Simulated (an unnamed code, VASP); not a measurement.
**Two plane-wave programs on GaBSb2**

INCAR

```
PREC = Accurate
ENCUT = 500
EDIFF = 1E-6
ISMEAR = -1
SIGMA = 0.02
LREAL = False
LASPH = True
NELM = 120
ALGO = Normal
ISIF = 2
LWAVE = False
LCHARG = False
GGA = PE
NBANDS = 21
GGA_COMPAT = False
```

Contents of KPOINTS:

```
Automatic mesh
0
Gamma
  6 6 6
```

The input POSCAR:

```
GaBSb2
1.0
    2.0105223719      1.1607756326      6.6608454664
   -2.0105223719      1.1607756326      6.6608454664
    0.0000000000     -2.3215512653      6.6608454664
B Ga Sb
1 1 2
Direct
    0.9990298534     -0.0009701466     -0.0009701466
    0.4989202954      0.4989202954      0.4989202954
    0.3673575981      0.3673575981      0.3673575981
    0.8846922531      0.8846922531      0.8846922531
```

Input for the unnamed code:

```yaml
crystal:
  lattice:
    - [2.0105223719, 1.1607756326, 6.6608454664]
    - [-2.0105223719, 1.1607756326, 6.6608454664]
    - [0.0, -2.3215512653, 6.6608454664]
  atoms:
    - { symbol: B, position: [0.9990298534, -0.0009701466, -0.0009701466] }
    - { symbol: Ga, position: [0.4989202954, 0.4989202954, 0.4989202954] }
    - { symbol: Sb, position: [0.3673575981, 0.3673575981, 0.3673575981] }
    - { symbol: Sb, position: [0.8846922531, 0.8846922531, 0.8846922531] }
kpoints:
  mp_grid: { grid: [6, 6, 6] }
hamiltonian:
  xc: pbe
scf:
  occupations: { method: fermi_dirac, width: 0.02 }
  n_extra_bands: 5
output:
  forces: true
  stress: true
  eigenvalues: true
  write_density: true
  write_potential: true
  elf: true
  volumetric_format: npy
```

Alike in both runs: task single point; functional PBE; k mesh 6 × 6 × 6; occupations fermi-dirac, width 0.02 eV; no spin polarisation.

|  | VASP | unnamed code |
| --- | --- | --- |
| version | VASP 6.6.1 | unnamed code |
| potentials or method | VASP PAW PBE potentials, release 64 (B, Ga_d, Sb) | plane waves, PAW |
| plane-wave cutoff (eV) | 500 | 420 |
| valence electrons in the cell | 26 | 46 |

VASP gave:

```
pressure (GPa)                                                : 1.9
traceless stress, the component that is largest in VASP (GPa) : 0.10
rms of the force components (eV/Å)                            : 0.090
```

Estimate the unnamed code's values.

pressure (GPa): 1.7; traceless stress, the component that is largest in VASP (GPa): 0.05; rms of the force components (eV/Å): 0.092.

Atom by atom the forces differ by 0.013 eV/Å (rms over components). The functional is the same, so the differences come from potentials, cutoffs and numerics. VASP's potentials hold 26 valence electrons a cell and the unnamed code's 46, so a difference there can come from the potentials and not from the codes.

Spin-orbit coupling is off throughout.

Time and hardware:

|  | unnamed code | VASP |
| --- | --- | --- |
| wall time | 5.9 s | not given |
| run on | 4 threads | 1 core |
| processor | Arm Neoverse N1 | Intel Xeon Platinum 8488C (Sapphire Rapids) |
| launch command | `dft run input.yaml --threads 4 --pin off --max-ram 3686MiB --backend cpu --events-out ev --progress --plain --runs-dir out` | `mpirun -np 1 vasp_std > vasp.out` |

Each time is that of a single run on a shared host, so it is rough. A time includes anything else that the run computed. The unnamed code was a development build.
